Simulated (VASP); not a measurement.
# H14SO6 in VASP: notebook, part 2 of 2

VASP 6.6.1.

## Step 3: Single point, LDA

File INCAR:

```
PREC = Accurate
ENCUT = 520
EDIFF = 1E-6
ISMEAR = -1
SIGMA = 0.02
LREAL = F
LASPH = T
NELM = 120
ALGO = Normal
ISIF = 2
LWAVE = F
LCHARG = T
GGA = CA
LELF = T
LVHAR = T
NBANDS = 44
GGA_COMPAT = F
```

File KPOINTS:

```
regular mesh
0
Gamma
  1 1 1
```

File POSCAR:

```
H14SO6
1.0
    6.2144650000      0.0000000000      0.0000000000
    0.0000000000      6.2144650000      0.0000000000
    0.0000000000      0.0000000000      6.2144650000
O H S
6 14 1
Direct
    0.5119668387      0.5841049873      0.7164253077
    0.2791873476      0.2623556493      0.5867439916
    0.4449296923      0.9944862510      1.0202487262
    0.5989091579      0.3536426708      0.2691140750
    0.2697094601      0.4950546829      0.1055118984
    0.6319610779      0.9361063261      0.4504329818
    0.5505542311      0.5595493739      0.5618021825
    0.4268589492      0.4534742733      0.7095381501
    0.1682204341      0.3693640563      0.6326208290
    0.1891393708      0.1557173465      0.6572729913
    0.5784890574      1.0048008960      1.1012050112
    0.3150713698      0.9807602103      1.1148345031
    0.4808458974      0.4536351882      0.2270991952
    0.7247446079      0.3744972415      0.1711008108
    0.3411395832      0.5932449535      0.0061308576
    0.1402373334      0.5498462056      0.1688319107
    0.4718829376      0.9472738200      0.4811033613
    0.6821182515      1.0858376385      0.5207206091
   -0.1206378988     -0.1946104773      0.7804211626
   -0.2303174931      0.0395850648      0.8927397612
   -0.0262452198     -0.0196798920      0.8915972654
```

Potentials or basis: VASP PAW LDA potentials, release 64 (O, H, S).

On the command line:

```console
$ cat potpaw_LDA.64/O/POTCAR potpaw_LDA.64/H/POTCAR potpaw_LDA.64/S/POTCAR > POTCAR
$ mpirun -np 1 vasp_gam > vasp.out
```

OUTCAR:

```text
PREC = Accurate
   ENCUT = 520
   EDIFF = 1E-6
   ISMEAR = -1
   LREAL = F
   LASPH = T
   NELM = 120
   ISIF = 2
   GGA = CA

 ion  position               nearest neighbor table
   1  0.512  0.584  0.716-   8 0.97   7 1.00
   2  0.279  0.262  0.587-  10 0.97   9 1.00
   3  0.445  0.994  0.020-  11 0.97  12 1.00
   4  0.599  0.354  0.269-  13 1.00  14 1.00
   5  0.270  0.495  0.106-  16 0.96  15 0.98
   6  0.632  0.936  0.450-  17 1.02  18 1.07
   7  0.551  0.560  0.562-   1 1.00
   8  0.427  0.453  0.710-   1 0.97
   9  0.168  0.369  0.633-   2 1.00
  10  0.189  0.156  0.657-   2 0.97
  11  0.578  0.005  0.101-   3 0.97
  12  0.315  0.981  0.115-   3 1.00
  13  0.481  0.454  0.227-   4 1.00
  14  0.725  0.374  0.171-   4 1.00
  15  0.341  0.593  0.006-   5 0.98
  16  0.140  0.550  0.169-   5 0.96
  17  0.472  0.947  0.481-   6 1.02
  18  0.682  0.086  0.521-   6 1.07
  19  0.879  0.805  0.780-  21 1.42
  20  0.770  0.040  0.893-  21 1.32
  21  0.974  0.980  0.892-  20 1.32  19 1.42

  LATTYP: Found a simple cubic cell.
 ALAT       =     6.2144650000

  Lattice vectors:

 A1 = (   6.2144650000,   0.0000000000,   0.0000000000)
 A2 = (   0.0000000000,   6.2144650000,   0.0000000000)
 A3 = (   0.0000000000,   0.0000000000,   6.2144650000)

Analysis of symmetry for initial positions (statically):
=====================================================================
 Subroutine PRICEL returns:
 Original cell was already a primitive cell.

 Routine SETGRP: Setting up the symmetry group for a
 simple cubic supercell.

 Subroutine GETGRP returns: Found  1 space group operations
[... 148 lines left out ...]
   IALGO  =     38    algorithm
   IMIX   =      4    mixing-type and parameters
     AMIX     =   0.40;   BMIX     =  1.00
     AMIX_MAG =   1.60;   BMIX_MAG =  1.00
  volume/ion in A,a.u.               =      11.43        77.12
  Fermi-wavevector in a.u.,A,eV,Ry     =   1.007861  1.904580 13.820564  1.015783
  Thomas-Fermi vector in A             =   2.140692
   LORBIT       =      0    0 simple, 1 ext, 2 COOP (PROOUT), +10 PAW based schemes
   GGA     = CA    functional components
   LHFCALC =     F    Hartree Fock is set to
   AEXX    =    0.0000 exact exchange contribution
   IVDW    =     0    specifies the selected vdW correction
   LEPSILON=     F    determine dielectric tensor
   LRPA    =     F    only Hartree local field effects (RPA)
 non-spin polarized calculation
  energy-cutoff  :      520.00
  volume of cell :      240.00
 maximum number of plane-waves:      3226
 NGX is ok and might be reduce to    48
   NGX = 23   NGY = 23   NGZ = 23

 number of electron      56.0000009 magnetization

 Free energy of the ion-electron system (eV)
  ---------------------------------------------------
  ext. energy  EPLUGINS =         0.00000000
  ---------------------------------------------------
  free energy    TOTEN  =      -101.79180876 eV

  energy without entropy =     -101.79180876  energy(sigma->0) =     -101.79180876

 E-fermi :  -2.4252     XC(G=0):  -7.1895

 val. band max:       -2.9480120689   @ k =   0.0000   0.0000   0.0000
 cond. band min:       0.2396117914   @ k =   0.0000   0.0000   0.0000
 fundamental gap:      3.1876238603
 Fermi energy:        -2.4251979195

 k-point     1 :       0.0000    0.0000    0.0000
  band No.  band energies     occupation
      1     -22.6637      2.00000
      2     -22.5086      2.00000
      3     -21.2674      2.00000
      4     -21.0258      2.00000
      5     -20.7613      2.00000
      6     -20.6018      2.00000
[... 32 lines left out ...]
     39       5.8075      0.00000
     40       6.2949      0.00000
 [bands above 40 left out]

------------------------ aborting loop because EDIFF is reached ----------------------------------------

  FORCE on cell =-STRESS in cart. coord.  units (eV):
  Direction    XX          YY          ZZ          XY          YZ          ZX
  --------------------------------------------------------------------------------------
  -------------------------------------------------------------------------------------
  Total       -2.2499785      0.2096469     -1.1376138     -1.3469016     -3.6676512      1.3126767
  in kB      -15.0202690      1.3995478     -7.5944130     -8.9915636    -24.4842818      8.7630867
  external PRESSURE =      -7.0717114 kB  Pullay stress =       0.0000000 kB

 VOLUME and BASIS-vectors are now :
 -----------------------------------------------------------------------------
  energy-cutoff  :      520.00
  volume of cell :      240.00
      direct lattice vectors                 reciprocal lattice vectors
     6.214465000  0.000000000  0.000000000     0.160914898  0.000000000  0.000000000
     0.000000000  6.214465000  0.000000000     0.000000000  0.160914898  0.000000000
     0.000000000  0.000000000  6.214465000     0.000000000  0.000000000  0.160914898

 POSITION                                       TOTAL-FORCE (eV/Angst)
 -----------------------------------------------------------------------------------
      3.18160      3.62990      4.45220         0.447949      0.270693     -1.059686
      1.73500      1.63040      3.64630        -1.358128      1.110162      0.182804
      2.76500      6.18020      0.12584        -1.277394     -0.579663     -0.245310
      3.72190      2.19770      1.67240         2.149713      0.000486      0.283908
      1.67610      3.07650      0.65570         0.109019     -0.596329     -0.208183
      3.92730      5.81740      2.79920        -0.280396      2.712225      1.692867
[... 13 lines left out ...]
      4.78317      0.24600      5.54790        -0.828710      0.731381     -0.002609
      6.05137      6.09216      5.54080        -0.039360     -1.368092     -1.024893
 -----------------------------------------------------------------------------------
    total drift:                                0.000655     -0.000034     -0.000558

  FREE ENERGIE OF THE ION-ELECTRON SYSTEM (eV)
  ---------------------------------------------------
  free  energy   TOTEN  =      -101.7918087603 eV

  energy  without entropy=     -101.7918087602  energy(sigma->0) =     -101.79180876
```

stdout:

```text
POSCAR found type information on POSCAR O H S
 POSCAR found :  3 types and      21 ions
 scaLAPACK will be used
 -----------------------------------------------------------------------------
|                                                                             |
|                                                                             |
|     You have a (more or less) 'large supercell' and for larger cells it     |
|     might be more efficient to use real-space projection operators.         |
|     Therefore, try LREAL= Auto in the INCAR file.                           |
|     Mind: For very accurate calculation, you might also keep the            |
|     reciprocal projection scheme (i.e. LREAL=.FALSE.).                      |
|                                                                             |
 -----------------------------------------------------------------------------

 LDA part: xc-table for (Slater(with rela. corr.)+CA(PZ))
 , standard interpolation
 POSCAR, INCAR and KPOINTS ok, starting setup
 FFT: planning ... GRIDC
 FFT: planning ... GRID_SOFT
 FFT: planning ... GRID
 WAVECAR not read
 entering main loop
```

It took 17 s on 1 thread of Intel Xeon (Emerald Rapids), shared host; peak memory 0.24 GiB.

Results:

```yaml
Free_energy: -101.7918 eV
Pressure: -0.7 GPa
Largest_force: 3.209 eV/Å
```

Forces on the atoms (eV/Å):
```
O    0.448  0.271 -1.060
O   -1.358  1.110  0.183
O   -1.277 -0.580 -0.245
O    2.150  0.000  0.284
O    0.109 -0.596 -0.208
O   -0.280  2.712  1.693
H    0.718  0.983  0.329
H   -0.613 -1.399  0.975
H    0.663  0.588 -0.779
H    0.091 -1.977  0.605
H   -0.580  0.010  1.227
H    1.581  0.412 -0.377
H   -0.244 -0.470 -0.326
H   -1.106  0.084  0.657
H   -0.196  0.804 -0.544
H   -0.478  0.791  0.028
H    1.495 -0.152 -0.191
H   -0.961 -2.589 -1.628
H    0.707  0.634  0.406
H   -0.829  0.731 -0.003
S   -0.039 -1.368 -1.025
```

Levels at points of the mesh, in eV from the Fermi level:
| k point | band 24 | band 25 | band 26 | band 27 | band 28 | band 29 | band 30 | band 31 | band 32 | band 33 |
| --- | --- | --- | --- | --- | --- | --- | --- | --- | --- | --- |
| (0.00, 0.00, 0.00) | -1.39 | -1.37 | -1.25 | -0.78 | -0.52 | 2.66 | 4.30 | 5.68 | 6.11 | 6.21 |

Caveat: the k points lie up to 1.01 Å⁻¹ apart, too coarse for converged energies, forces and pressures; the atoms stand as in a frame of molecular dynamics.
